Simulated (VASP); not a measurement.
Runs of VASP 6.6.1 on Zn. The structure is that of space group P6_3/mmc (No. 194), or close to it. The cells are those of the table. 

| task | cell | cutoff (eV) | gap on the mesh (eV) | pressure (GPa) |
| --- | --- | --- | --- | --- |
| electric field gradients | a = 2.620, b = 2.620, c = 4.863 Å, angles 90.0, 90.0, 120.0°, 2 atoms | 400 | none | 3.7 |
| electric field gradients | a = 2.687, b = 2.687, c = 4.988 Å, angles 90.0, 90.0, 120.0°, 2 atoms | 400 | none | -2.3 |
| single point | a = 2.656, b = 2.656, c = 4.930 Å, angles 90.0, 90.0, 120.0°, 2 atoms | 520 | none | 0.7 |
| single point | a = 2.629, b = 2.629, c = 4.880 Å, angles 90.0, 90.0, 120.0°, 2 atoms | 520 | none | (a) |

Alike in all rows: level PBE; potentials or basis VASP PAW PBE potentials, release 64 (Zn); no spin polarisation; k mesh 18 × 18 × 8; smearing fermi-dirac 0.03 eV.

Q: Estimate the missing entries.

A: (a) 3.3.

Caveats: the cell stands under pressure (at least some runs).

A gap of «none» marks levels without a gap at the run's occupations.

Timing: 4 timed runs behind this (inputs of 2 atoms) took 46 to 70 s of wall time each, on one MPI rank of Intel Xeon 8259CL or Intel Xeon Platinum 8259CL (Skylake/Cascade Lake). Launch command: `mpirun -np 1 vasp_std > vasp.out`. The hosts were shared with other jobs, which can slow a run.
